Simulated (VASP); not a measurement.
Input of a VASP 6.6.1 run:

The input POSCAR:

```
Ge
1.0
    2.7477633094      0.0000000000      0.0000000000
    0.0000000000      2.7477633094      0.0000000000
    0.0000000000      0.0000000000      2.7477633094
Ge
1
Direct
    0.0000000000      0.0000000000      0.0000000000
```

The input INCAR.step1:

```
PREC     = Accurate       # precision mode
ENCUT    = 450            # plane-wave cutoff, eV
ISMEAR   = -1             # smearing method
SIGMA    = 0.05           # smearing width, eV
LREAL    = F              # projectors in reciprocal space
LASPH    = T              # aspherical terms in the spheres
NELM     = 120            # most SCF steps
NBANDS   = 13             # bands
GGA      = PE             # functional
ALGO     = Normal         # electronic algorithm
EDIFF    = 1E-5           # SCF threshold, eV
LWAVE    = T              # write WAVECAR
LCHARG   = F              # write CHGCAR
GGA_COMPAT= F
```

File INCAR.step2:

```
PREC     = Accurate       # precision mode
ENCUT    = 450            # plane-wave cutoff, eV
EDIFF    = 1E-8           # SCF threshold, eV
ISMEAR   = -1             # smearing method
SIGMA    = 0.05           # smearing width, eV
LREAL    = F              # projectors in reciprocal space
LASPH    = T              # aspherical terms in the spheres
NELM     = 120            # most SCF steps
ALGO     = Normal         # electronic algorithm
ISIF     = 2              # what is computed and relaxed
LWAVE    = F              # write WAVECAR
LCHARG   = F              # write CHGCAR
METAGGA  = R2SCAN         # meta-GGA
LMIXTAU  = T            
LEFG     = T            
NBANDS   = 13             # bands
ISTART   = 1            
GGA_COMPAT= F
```

KPOINTS

```
Automatic mesh
0
Gamma
  13 13 13
```

Potentials or basis: VASP PAW PBE potentials, release 64 (Ge_d).

Launch:

```console
$ cat potpaw_PBE.64/Ge_d/POTCAR > POTCAR
$ cp INCAR.step1 INCAR
$ mpirun -np 1 vasp_std > vasp.out
$ cp INCAR.step2 INCAR
$ mpirun -np 1 vasp_std > vasp.out
```

Q: Predict the pressure.

A: -5.3 GPa.

Q: What does it give for the band gap on the k mesh?

A: Zero (bands 7 and 8 overlap by 9.01 eV).

Caveat: the cell stands under tension; the PAW data sets were made with another functional, which shifts forces and pressure a little.

Timing: the VASP run behind this took 64 s (wall time) on one MPI rank of Intel Xeon 8481C. The host was shared with other jobs.
